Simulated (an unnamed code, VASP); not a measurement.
# Co: VASP beside the unnamed code

```
Co
1.0
     2.50540    0.00000    0.00000
    -1.25270    2.16974    0.00000
     0.00000    0.00000    4.00751
Co
2
Direct
  0.33333 0.66667 0.25000
  0.66667 0.33333 0.75000
```

Change from the starting cell: z stretched by -2 %, ions relaxed.

Alike in both runs: functional PBE; k mesh 21 × 21 × 11; occupations fermi-dirac, width 0.05 eV; collinear spin.

The unnamed code relaxed the structure, and its values are those at the end. VASP's run is a single point on that final structure, the one shown.

```csv
,VASP,unnamed code
version,VASP 6.6.1,unnamed code
potentials or method,"VASP PAW PBE potentials, release 64 (Co)","plane-wave PAW, scalar-relativistic"
plane-wave cutoff (eV),520,420
valence electrons in the cell,18,34
```

```csv
,VASP,unnamed code,unnamed code less VASP
pressure (GPa),-1.5,-0.7,+0.80
net moment per atom (μB),1.60,1.61,+0.012
size of the moment on the site where the two differ most (μB),1.62,1.69,+0.068
```

Site moments also hang on the region over which each program counts them. VASP's potentials hold 18 valence electrons a cell and the unnamed code's 34, so a difference there can come from the potentials and not from the codes. The unnamed code's warnings: stress scf threshold loose.

How long it took:

|  | VASP | unnamed code |
| --- | --- | --- |
| wall time | not given | 21 s |
| run on | 1 core | 1 thread |
| processor | Intel Xeon Platinum 8259CL (Skylake/Cascade Lake) | Intel Xeon Platinum 8375C (Ice Lake) |
| launch command | `mpirun -np 1 vasp_std > vasp.out` | `dft run input.yaml --threads 1 --pin off --max-ram 3072MiB --backend cpu --events-out ev --progress --plain --runs-dir out` |

Each time is that of a single run on a host shared with other jobs, which can slow it. The unnamed code's time covers its whole relaxation. The unnamed code was a development build.
